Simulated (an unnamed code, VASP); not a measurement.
Cu2O in VASP and in the unnamed code

POSCAR

```
Cu2O
1.0
    4.3310019041      0.0000000000      0.0000000000
    0.0000000000      4.3310019041      0.0000000000
    0.0000000000      0.0000000000      4.0975118647
Cu O
4 2
Direct
    0.2500000000      0.2500000000      0.7500000000
    0.7500000000      0.2500000000      0.2500000000
    0.2500000000      0.7500000000      0.2500000000
    0.7500000000      0.7500000000      0.7500000000
    0.5000000000      0.5000000000      0.5000000000
    0.0000000000      0.0000000000      0.0000000000
```

The input INCAR.step1:

```
SYSTEM = Cu2O
PREC = Accurate ; ENCUT = 660
ISMEAR = 0 ; SIGMA = 0.01
LREAL = .False. ; LASPH = .True.
NELM = 120 ; NBANDS = 37
GGA = PE ; ALGO = Normal
EDIFF = 1E-5 ; LWAVE = .True.
LCHARG = .False. ; GGA_COMPAT = .False.
```

File INCAR.step2:

```
SYSTEM = Cu2O
PREC = Accurate ; ENCUT = 660
EDIFF = 1E-6 ; ISMEAR = 0
SIGMA = 0.01 ; LREAL = .False.
LASPH = .True. ; NELM = 120
ALGO = Normal ; ISIF = 2
LWAVE = .False. ; LCHARG = .False.
METAGGA = R2SCAN ; LMIXTAU = .True.
NBANDS = 37 ; ISTART = 1
GGA_COMPAT = .False.
```

The input KPOINTS:

```
Automatic mesh
0
Gamma
  6 6 6
  0 0 0
```

Input for the unnamed code:

```yaml
crystal:
  lattice:
    - [4.3310019041, 0.0, 0.0]
    - [0.0, 4.3310019041, 0.0]
    - [0.0, 0.0, 4.0975118647]
  atoms:
    - { symbol: Cu, position: [0.25, 0.25, 0.75] }
    - { symbol: Cu, position: [0.75, 0.25, 0.25] }
    - { symbol: Cu, position: [0.25, 0.75, 0.25] }
    - { symbol: Cu, position: [0.75, 0.75, 0.75] }
    - { symbol: O, position: [0.5, 0.5, 0.5] }
    - { symbol: O, position: [0.0, 0.0, 0.0] }
kpoints:
  mp_grid: { grid: [6, 6, 6] }
  band_path:
    path: [[0.0, 0.0, 0.0], [0.0, 0.5, 0.0], [0.5, 0.5, 0.0], [0.5, 0.5, 0.5]]
    npoints: 1
hamiltonian:
  xc: r2scan
scf:
  occupations: { method: fixed }
  n_extra_bands: 5
output:
  forces: true
  stress: true
  eigenvalues: true
```

Change from the starting cell: epitaxial_xy strain +2.0%.

Alike in both runs: task single point; functional r2SCAN; k mesh 6 × 6 × 6; no spin polarisation.

```csv
,VASP,unnamed code
version,VASP 6.6.1,unnamed code
potentials or method,"VASP PAW PBE potentials, release 64 (Cu, O)","plane waves, PAW"
plane-wave cutoff (eV),660,500
occupations,"gaussian, width 0.01 eV",fixed
valence electrons in the cell,56,88
```

```csv
,VASP,unnamed code,unnamed code less VASP
gap on the k mesh at the Fermi level (eV),0.69,0.69,+0.005
pressure (GPa),0.2,-0.7,-0.81
"traceless stress, the component that is largest in VASP (GPa)",0.62,0.65,+0.034
```

VASP's potentials were made for PBE, not for r2SCAN. VASP's potentials hold 56 valence electrons a cell and the unnamed code's 88, so a difference there can come from the potentials and not from the codes.

Cost of the runs:

|  | VASP | unnamed code |
| --- | --- | --- |
| wall time | not given | 7.3 s |
| run on | 1 core | 2 threads |
| processor | virtual AMD Turin | AMD EPYC 7R13 (Zen 3) |
| launch command | `mpirun -np 1 vasp_std > vasp.out` | `dft run input.yaml --threads 2 --pin off --max-ram 20275MiB --backend cpu --events-out ev --progress --plain --runs-dir out` |

Each time is that of a single run on a shared host, so it is rough. A time includes anything else that the run computed. The unnamed code was a development build.
